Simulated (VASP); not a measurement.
# RuF2 (P-3m1) in VASP: a series of runs

Runs on RuF2. Level: PBEsol. Tasks: relaxation of shape and atoms at fixed volume, relaxation of cell and atoms.

Everything below comes from runs of VASP 6.6.1. Logs are shortened: lines on timing, memory, paths and dates and some standing lists are left out, and cuts for length are marked.

### 1 The cell of the first run

Symmetry: P-3m1, No. 164, trigonal system. The conventional cell has a = 3.198 Å, b = 3.198 Å, c = 4.188 Å, α = 90.00°, β = 90.00°, γ = 120.00°. Within 2.7 Å of Ru (site symmetry -3m) lie 6 F at 2.08 Å. Within 2.7 Å of F (site symmetry 3m) lie 3 Ru at 2.08 Å and 3 F at 2.65 Å.

### 2 Relaxation of shape and atoms at fixed volume, PBEsol (12.37 Å³/atom)

File INCAR:

```
PREC     = Accurate       # precision mode
ENCUT    = 600            # plane-wave cutoff, eV
EDIFF    = 1E-6           # SCF threshold, eV
ISMEAR   = 0              # smearing method
SIGMA    = 0.05           # smearing width, eV
LREAL    = F              # projectors in reciprocal space
LASPH    = T              # aspherical terms in the spheres
NELM     = 60             # most SCF steps
ALGO     = Normal         # electronic algorithm
ISIF     = 4              # what is computed and relaxed
LWAVE    = F              # write WAVECAR
LCHARG   = F              # write CHGCAR
GGA      = PS             # functional
IBRION   = 2              # ionic algorithm
NSW      = 60             # ionic steps
EDIFFG   = -0.01          # ionic threshold
```

File KPOINTS:

```
regular mesh
0
Gamma
  12 12 8
```

File POSCAR:

```
RuF2
1.0
    3.1984033891      0.0000000000      0.0000000000
   -1.5992016945      2.7698985865      0.0000000000
    0.0000000000      0.0000000000      4.1884354305
Ru F
1 2
Direct
    0.0000000000      0.0000000000      0.0000000000
    0.3333333333      0.6666666667      0.2263979402
    0.6666666667      0.3333333333      0.7736020598
```

Potentials or basis: VASP PAW PBE potentials, release 64 (Ru_pv, F).

On the command line:

```console
$ cat potpaw_PBE.64/Ru_pv/POTCAR potpaw_PBE.64/F/POTCAR > POTCAR
$ mpirun -np 1 vasp_std > vasp.out
```

OUTCAR:

```text
PREC = Accurate
   ENCUT = 600
   EDIFF = 1E-6
   ISMEAR = 0
   LREAL = F
   LASPH = T
   NELM = 60
   ISIF = 4
   GGA = PS
   IBRION = 2
   NSW = 60
   EDIFFG = -0.01

 ion  position               nearest neighbor table
   1  0.000  0.000  0.000-   2 2.08   3 2.08   2 2.08   3 2.08   3 2.08   2 2.08
   2  0.333  0.667  0.226-   1 2.08   1 2.08   1 2.08
   3  0.667  0.333  0.774-   1 2.08   1 2.08   1 2.08

  LATTYP: Found a hexagonal cell.
 ALAT       =     3.1984033891
 C/A-ratio  =     1.3095394548

  Lattice vectors:

 A1 = (   3.1984033891,   0.0000000000,   0.0000000000)
 A2 = (  -1.5992016945,   2.7698985865,   0.0000000000)
 A3 = (   0.0000000000,   0.0000000000,   4.1884354305)

Analysis of symmetry for initial positions (statically):
=====================================================================
 Subroutine PRICEL returns:
 Original cell was already a primitive cell.

 Routine SETGRP: Setting up the symmetry group for a
 hexagonal supercell.

 Subroutine GETGRP returns: Found 12 space group operations
 (whereof 12 operations were pure point group operations)
 out of a pool of 24 trial point group operations.

The static configuration has the point symmetry D_3d.

Analysis of symmetry for dynamics (positions and initial velocities):
=====================================================================
 Subroutine PRICEL returns:
 Original cell was already a primitive cell.

 Routine SETGRP: Setting up the symmetry group for a
 hexagonal supercell.

 Subroutine GETGRP returns: Found 12 space group operations
 (whereof 12 operations were pure point group operations)
 out of a pool of 24 trial point group operations.

The dynamic configuration has the point symmetry D_3d.

 Subroutine INISYM returns: Found 12 space group operations
 (whereof 12 operations are pure point group operations),
 and found     1 'primitive' translations

----------------------------------------------------------------------------------------

                                     Primitive cell

  volume of cell :      37.1064

  direct lattice vectors                    reciprocal lattice vectors
     3.198403389  0.000000000  0.000000000     0.312655997  0.180512024  0.000000000
    -1.599201695  2.769898587  0.000000000     0.000000000  0.361024048  0.000000000
     0.000000000  0.000000000  4.188435431     0.000000000  0.000000000  0.238752636

  length of vectors
     3.198403389  3.198403389  4.188435431     0.361024048  0.361024048  0.238752636

  position of ions in fractional coordinates (direct lattice)
     0.000000000  0.000000000  0.000000000
     0.333333333  0.666666667  0.226397940
     0.666666667  0.333333333  0.773602060

  ion indices of the primitive-cell ions
   primitive index   ion index
                 1           1
                 2           2
                 3           3

----------------------------------------------------------------------------------------

 KPOINTS: regular mesh

Automatic generation of k-mesh.
 Grid dimensions read from file:
 generate k-points for:   12   12    8

 Generating k-lattice:

  Cartesian coordinates                     Fractional coordinates (reciprocal lattice)
     0.026054666  0.015042669  0.000000000     0.083333333  0.000000000  0.000000000
     0.000000000  0.030085337  0.000000000     0.000000000  0.083333333  0.000000000
     0.000000000  0.000000000  0.029844080     0.000000000  0.000000000  0.125000000

  Length of vectors
     0.030085337  0.030085337  0.029844080

  Shift w.r.t. Gamma in fractional coordinates (k-lattice)
     0.000000000  0.000000000  0.000000000

 Subroutine IBZKPT returns following result:
 ===========================================

 Found    131 irreducible k-points:

 Following reciprocal coordinates:
            Coordinates               Weight
  0.000000  0.000000  0.000000      1.000000
  0.083333 -0.000000  0.000000      6.000000
  0.166667  0.000000  0.000000      6.000000
  0.250000  0.000000  0.000000      6.000000
  0.333333  0.000000  0.000000      6.000000
  0.416667 -0.000000  0.000000      6.000000
[... 16 lines left out ...]
  0.166667  0.000000  0.125000      6.000000
  0.000000  0.166667  0.125000      6.000000
 [... further k-points ...]
   k-points           NKPTS =    131   k-points in BZ     NKDIM =    131   number of bands    NBANDS=     18
   number of dos      NEDOS =    301   number of ions     NIONS =      3
   total plane-waves  NPLWV =  28224
   dimension x,y,z NGX =    28 NGY =   28 NGZ =   36
   dimension x,y,z NGXF=    56 NGYF=   56 NGZF=   72
   ions per type =               1   2
   NGX,Y,Z   is equivalent  to a cutoff of  14.55, 14.55, 14.29 a.u.
   NGXF,Y,Z  is equivalent  to a cutoff of  29.11, 29.11, 28.58 a.u.
 SYSTEM =  unknown system
   PREC   = accura    normal or accurate (medium, high low for compatibility)
   ISTART =      0    job   : 0-new  1-cont  2-samecut
   ICHARG =      2    charge: 1-file 2-atom 10-const
   ISPIN  =      1    spin polarized calculation?
   LNONCOLLINEAR =      F non collinear calculations
   LSORBIT =      F    spin-orbit coupling
   LASPH  =      T    aspherical Exc in radial PAW
   ENCUT  =  600.0 eV  44.10 Ry    6.64 a.u.   6.39  6.39  8.37*2*pi/ulx,y,z
   NELM   =     60;   NELMIN=  2; NELMDL= -5     # of ELM steps
   EDIFF  = 0.1E-05   stopping-criterion for ELM
   LREAL  =      F    real-space projection
   EDIFFG = -.1E-01   stopping-criterion for IOM
   NSW    =     60    number of steps for IOM
   IBRION =      2    ionic relax: 0-MD 1-quasi-New 2-CG
   NFREE  =      1    steps in history (QN), initial steepest desc. (CG)
   ISIF   =      4    stress and relaxation
   ISYM   =      2    0-nonsym 1-usesym 2-fastsym
   POTIM  = 0.5000    time-step for ionic-motion
   TEBEG  =    0.0;   TEEND  =   0.0 temperature during run
   PSTRESS=    0.0 pullay stress
   NELECT =      28.0000    total number of electrons
   NUPDOWN=      -1.0000    fix difference up-down
   EMIN   =  10.00;   EMAX   =-10.00  energy-range for DOS
   EFERMI =   0.00;   METHOD = LEGACY
   ISMEAR =     0;   SIGMA  =   0.05  broadening in eV -4-tet -1-fermi 0-gaus
   EFERMI_NEDOS =   21; number of points for ismear=-14 and -15
   IALGO  =     38    algorithm
   IMIX   =      4    mixing-type and parameters
     AMIX     =   0.40;   BMIX     =  1.00
     AMIX_MAG =   1.60;   BMIX_MAG =  1.00
  volume/ion in A,a.u.               =      12.37        83.47
  Fermi-wavevector in a.u.,A,eV,Ry     =   1.490429  2.816502 30.223678  2.221378
  Thomas-Fermi vector in A             =   2.603212
   LORBIT       =      0    0 simple, 1 ext, 2 COOP (PROOUT), +10 PAW based schemes
   GGA     = PS    functional components
   LHFCALC =     F    Hartree Fock is set to
   AEXX    =    0.0000 exact exchange contribution
   IVDW    =     0    specifies the selected vdW correction
   LEPSILON=     F    determine dielectric tensor
   LRPA    =     F    only Hartree local field effects (RPA)
 conjugate gradient relaxation of ions
 non-spin polarized calculation
 Gauss-broadening in eV      SIGMA  =   0.05
  energy-cutoff  :      600.00
  volume of cell :       37.11
 maximum number of plane-waves:      1259
 NGX is ok and might be reduce to    28

--------------------------------------- Ionic step        1  -------------------------------------------

 number of electron      28.0000000 magnetization

 Free energy of the ion-electron system (eV)
  ---------------------------------------------------
  ext. energy  EPLUGINS =         0.00000000
  ---------------------------------------------------
  free energy    TOTEN  =       -16.31491870 eV

  energy without entropy =      -16.31491870  energy(sigma->0) =      -16.31491870

------------------------ aborting loop because EDIFF is reached ----------------------------------------

  FORCE on cell =-STRESS in cart. coord.  units (eV):
  Direction    XX          YY          ZZ          XY          YZ          ZX
  --------------------------------------------------------------------------------------
  -------------------------------------------------------------------------------------
  Total        0.9993062      0.9993062      0.3982000      0.0000000      0.0000000      0.0000000
  in kB       43.1479575     43.1479575     17.1934437      0.0000000      0.0000000      0.0000000
  external PRESSURE =      34.4964529 kB  Pullay stress =       0.0000000 kB

 VOLUME and BASIS-vectors are now :
 -----------------------------------------------------------------------------
  energy-cutoff  :      600.00
  volume of cell :       37.11
      direct lattice vectors                 reciprocal lattice vectors
     3.198403389  0.000000000  0.000000000     0.312655997  0.180512024  0.000000000
    -1.599201695  2.769898587  0.000000000     0.000000000  0.361024048  0.000000000
     0.000000000  0.000000000  4.188435431     0.000000000  0.000000000  0.238752636
[... 149 lines left out ...]
 POSITION                                       TOTAL-FORCE (eV/Angst)
 -----------------------------------------------------------------------------------
      1.61157      2.79132      0.00000         0.000000     -0.000000      0.000000
     -0.00000      1.86088      0.95581        -0.000000     -0.000000     -0.022710
      1.61157      0.93044      3.16859         0.000000      0.000000      0.022710
 -----------------------------------------------------------------------------------
    total drift:                                0.000000      0.000000      0.000000

  FREE ENERGIE OF THE ION-ELECTRON SYSTEM (eV)
  ---------------------------------------------------
  free  energy   TOTEN  =       -16.3246378345 eV

  energy  without entropy=      -16.3246378345  energy(sigma->0) =      -16.32463783

--------------------------------------- Ionic step        6  -------------------------------------------

 number of electron      28.0000004 magnetization

 Free energy of the ion-electron system (eV)
  ---------------------------------------------------
  ext. energy  EPLUGINS =         0.00000000
  ---------------------------------------------------
  free energy    TOTEN  =       -16.32490175 eV

  energy without entropy =      -16.32490175  energy(sigma->0) =      -16.32490175

 E-fermi :   5.6977     XC(G=0): -11.1123

 val. band max:        5.5082142442   @ k =   0.0000   0.0000   0.5000
 cond. band min:       5.9216830275   @ k =   0.0000   0.4167   0.3750
 fundamental gap:      0.4134687833
 Fermi energy:         5.6976511814

 k-point     1 :       0.0000    0.0000    0.0000
  band No.  band energies     occupation
      1     -37.2889      2.00000
      2     -37.2889      2.00000
      3     -36.9218      2.00000
      4     -20.5994      2.00000
      5     -19.6164      2.00000
      6      -3.2900      2.00000
[... 10 lines left out ...]
     17       7.1384      0.00000
     18      12.8664      0.00000
[... 463 lines left out ...]
 k-point    24 :       0.0000    0.1667    0.1250
  band No.  band energies     occupation
      1     -37.3365      2.00000
      2     -37.2983      2.00000
      3     -36.9131      2.00000
      4     -20.4400      2.00000
      5     -19.7215      2.00000
      6      -3.1955      2.00000
[... 10 lines left out ...]
     17       8.3235      0.00000
     18      13.6522      0.00000

 [... further k-points ...]

------------------------ aborting loop because EDIFF is reached ----------------------------------------

  FORCE on cell =-STRESS in cart. coord.  units (eV):
  Direction    XX          YY          ZZ          XY          YZ          ZX
  --------------------------------------------------------------------------------------
  -------------------------------------------------------------------------------------
  Total        0.0121067      0.0121067      0.0175071      0.0000000      0.0000000      0.0000000
  in kB        0.5227414      0.5227414      0.7559214      0.0000000      0.0000000      0.0000000
  external PRESSURE =       0.6004680 kB  Pullay stress =       0.0000000 kB

 VOLUME and BASIS-vectors are now :
 -----------------------------------------------------------------------------
  energy-cutoff  :      600.00
  volume of cell :       37.11
      direct lattice vectors                 reciprocal lattice vectors
     3.230436392  0.000000000 -0.000000000     0.309555700  0.178722067 -0.000000000
    -1.615218196  2.797639980 -0.000000000    -0.000000000  0.357444134 -0.000000000
     0.000000000  0.000000000  4.105782228     0.000000000  0.000000000  0.243558948

 POSITION                                       TOTAL-FORCE (eV/Angst)
 -----------------------------------------------------------------------------------
      0.00000      0.00000      0.00000        -0.000000     -0.000000      0.000000
     -0.00000      1.86509      0.94716         0.000000      0.000000      0.001190
      1.61522      0.93255      3.15862        -0.000000     -0.000000     -0.001190
 -----------------------------------------------------------------------------------
    total drift:                                0.000000     -0.000000      0.000000

  FREE ENERGIE OF THE ION-ELECTRON SYSTEM (eV)
  ---------------------------------------------------
  free  energy   TOTEN  =       -16.3249017534 eV

  energy  without entropy=      -16.3249017534  energy(sigma->0) =      -16.32490175

 reached required accuracy - stopping structural energy minimisation
```

It took 2.1 min on 1 thread of Intel Xeon 6975P-C (Granite Rapids), shared host; peak memory 0.24 GiB.

What came out:

- Free energy: -16.3249 eV
- Energy gained by relaxing: 3.3 meV/atom
- Ionic steps: 6
- Pressure after relaxing: 0.1 GPa
- Band gap on the k mesh: 0.41 eV (least direct gap 0.84 eV)

Step by step:
```
step  energy change (eV)  largest force (eV/Å)  pressure (GPa)  volume (Å³)
   1              0.0000                0.2295            3.45        37.11
   2             -0.0068                0.1066            1.89        37.11
   3             -0.0095                0.0357            0.10        37.11
   4             -0.0095                0.0303            0.16        37.11
   5             -0.0097                0.0227            0.14        37.11
   6             -0.0100                0.0012            0.06        37.11
```

Final structure:
```
CELL_PARAMETERS angstrom
3.23044 0.00000 0.00000
-1.61522 2.79764 0.00000
0.00000 0.00000 4.10578
ATOMIC_POSITIONS crystal
Ru 0.00000 0.00000 0.00000
F 0.33333 0.66667 0.23069
F 0.66667 0.33333 0.76931
```

Levels at points of the mesh, in eV from the valence-band top:
| k point | band 10 | band 11 | band 12 | band 13 | band 14 | band 15 | band 16 | band 17 | band 18 |
| --- | --- | --- | --- | --- | --- | --- | --- | --- | --- |
| (0.00, 0.00, 0.00) | -6.49 | -5.74 | -1.20 | -1.20 | -0.32 | 1.50 | 1.50 | 1.63 | 7.36 |
| (0.50, 0.00, 0.00) | -7.07 | -6.81 | -1.34 | -0.83 | -0.47 | 0.59 | 1.53 | 6.75 | 7.61 |
| (0.00, 0.00, 0.50) | -6.62 | -6.62 | -1.28 | -1.28 | 0.00 | 1.61 | 1.61 | 4.04 | 4.55 |
| (0.50, 0.00, 0.50) | -6.75 | -6.13 | -1.03 | -0.50 | -0.49 | 0.47 | 1.49 | 7.03 | 8.49 |

Caveat: the PAW data sets were made with another functional, which shifts forces and pressure a little. A k mesh can miss the band edges.

(Continued in part 2 of 2.)
